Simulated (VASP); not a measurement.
# TlBr: single point with LDA

TlBr:

```
Tl Br
1.0
     3.98000    0.00000    0.00000
     0.00000    3.98000    0.00000
     0.00000    0.00000    3.98000
Tl Br
1 1
Direct
  0.00000 0.00000 0.00000
  0.50000 0.50000 0.50000
```

```yaml
Program: VASP 6.6.1
Task: single point
Functional: LDA
Potentials_or_basis: VASP PAW LDA potentials, release 64 (Tl_d, Br)
Cutoff: 500 eV
k_mesh: 7 × 7 × 7
Occupations: fermi-dirac, width 0.05 eV
Spin: no spin polarisation
```

```yaml
Pressure: -2.7 GPa
Band_gap_on_the_k_mesh: 2.12 eV
```

Levels at points of the mesh, in eV from the valence-band top:
```csv
k point,band 8,band 9,band 10,band 11,band 12,band 13
"(0.00, 0.00, 0.00)",-1.13,-1.13,-1.13,7.02,7.02,7.26
```

Run time: 13 s on 1 thread of Intel Xeon 8259CL (shared host), peak memory 0.15 GiB.

Caveat: spin-orbit coupling is left out, which moves the levels of the heavy elements; an odd mesh through Γ misses points on the zone boundary, where band edges can lie.
